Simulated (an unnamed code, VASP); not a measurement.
# Two plane-wave programs on BeS

```xyz
2
Lattice="0.0000 2.4100 2.4100 2.4100 0.0000 2.4100 2.4100 2.4100 0.0000" Properties=species:S:1:pos:R:3 pbc="T T T"
Be    0.0000    0.0000    0.0000
S     1.1713    1.2243    1.2580
```

Alike in both runs: task single point; functional HF; k mesh 2 × 2 × 2; no spin polarisation.

|  | VASP | unnamed code |
| --- | --- | --- |
| version | VASP 6.6.1 | unnamed-code-dev |
| potentials or method | VASP PAW PBE potentials, release 64 (Be, S) | hand-made PAW set |
| plane-wave cutoff (eV) | 520 | 960 |
| occupations | gaussian, width 0.01 eV | fixed |

The unnamed code gave:

- gap on the k mesh at the Fermi level (eV): 10.95
- rms of the force components (eV/Å): 0.406

What did VASP give for the same quantities?

gap on the k mesh at the Fermi level (eV): 11.46; rms of the force components (eV/Å): 0.404.

VASP's potentials were made for PBE, not for HF. Atom by atom the forces differ by 0.002 eV/Å (rms over components).

The k mesh is coarse, so the values compare programs but aren't converged.
